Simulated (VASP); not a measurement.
The system is ZrV3.

```
CELL_PARAMETERS angstrom
3.77275 0.00000 0.00000
0.00000 3.77275 0.00000
0.00000 0.00000 3.77275
ATOMIC_POSITIONS crystal
Zr 0.00000 0.00000 0.00000
V 0.00000 0.50000 0.50000
V 0.50000 0.00000 0.50000
V 0.50000 0.50000 0.00000
```

* Program: VASP 6.6.1
* Task: relaxation of cell and atoms
* Functional: PBE
* Potentials or basis: VASP PAW PBE potentials, release 64 (Zr_sv, V_sv)
* Cutoff: 600 eV
* k mesh: 4 × 4 × 4
* Occupations: gaussian, width 0.1 eV
* Spin: no spin polarisation

At the start: pressure 35.7 GPa; volume 13.42 Å³/atom.

**Question.** How do energy, volume and symmetry change on relaxing?

**Answer.** Over 4 steps the energy falls by 265.9 meV/atom and the volume is 16.20 Å³/atom (+20.7 %); space group Pm-3m (No. 221, to 0.1 Å) before and after.

Step by step:
| step | energy change (eV) | largest force (eV/Å) | pressure (GPa) | volume (Å³) |
| --- | --- | --- | --- | --- |
| 1 | 0.0000 | 0.0000 | 35.69 | 53.70 |
| 2 | 0.0945 | 0.0000 | -19.74 | 80.45 |
| 3 | -1.0624 | 0.0000 | -0.89 | 65.17 |
| 4 | -1.0636 | 0.0000 | -0.14 | 64.81 |

Final structure:
```cif
data_structure
_symmetry_space_group_name_H-M 'P 1'
_symmetry_Int_Tables_number 1
_cell_length_a 4.0168
_cell_length_b 4.0168
_cell_length_c 4.0168
_cell_angle_alpha 90.000
_cell_angle_beta 90.000
_cell_angle_gamma 90.000
_cell_volume 64.81
loop_
_atom_site_label
_atom_site_type_symbol
_atom_site_fract_x
_atom_site_fract_y
_atom_site_fract_z
_atom_site_occupancy
Zr1 Zr 0.00000 0.00000 0.00000 1
V1 V 0.00000 0.50000 0.50000 1
V2 V 0.50000 0.00000 0.50000 1
V3 V 0.50000 0.50000 0.00000 1
```

Caveat: the k points lie up to 0.39 Å⁻¹ apart in the final cell, too coarse for converged energies and pressures of a metal; the volume moved by over 15 % at a fixed basis, so the end points are rough.

Time and hardware: the PBE cell relaxation behind this (4 atoms in its input) needed 52 s (wall time) on one MPI rank of Intel Xeon 6975P-C (Granite Rapids). Launch command: `mpirun -np 1 vasp_std > vasp.out`. The host was shared with other jobs, which can slow a run.
